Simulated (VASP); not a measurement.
Runs of VASP 6.6.1 on O. The structure is that of space group Fm-3m (No. 225), or close to it. The cells are those of the table. 

```tsv
task	cell	cutoff (eV)	gap on the mesh (eV)	pressure (GPa)
single point	a = 2.243 Å, angles 60.0°, 1 atom	600	none	-0.4
single point	a = 2.258 Å, angles 60.0°, 1 atom	520	none	-3.1
electric field gradients	a = 2.213 Å, angles 60.0°, 1 atom	520	none	5.8
electric field gradients	a = 2.273 Å, angles 60.0°, 1 atom	520	none	-5.5
single point	a = 2.213 Å, angles 60.0°, 1 atom	520	none	5.8
electric field gradients	a = 2.243 Å, angles 60.0°, 1 atom	520	none	(a)
electric field gradients	a = 2.258 Å, angles 60.0°, 1 atom	520	none	-3.1
single point	a = 2.228 Å, angles 60.0°, 1 atom	520	none	2.5
```

Alike in all rows: level PBE; potentials or basis VASP PAW PBE potentials, release 64 (O); no spin polarisation; k mesh 16 × 16 × 16; smearing fermi-dirac 0.03 eV.

Q: Estimate the missing entries.

A: (a) -0.5.

A gap of «none» marks levels without a gap at the run's occupations.

Time and hardware: 7 timed runs behind this needed 3.8 to 9.8 s of wall time each (median 5.1 s), on one MPI rank of AMD EPYC 9R14 (Zen 4) or Intel Xeon 8259CL. Launch command: `mpirun -np 1 vasp_std > vasp.out`. The hosts were shared, so the times are rough.
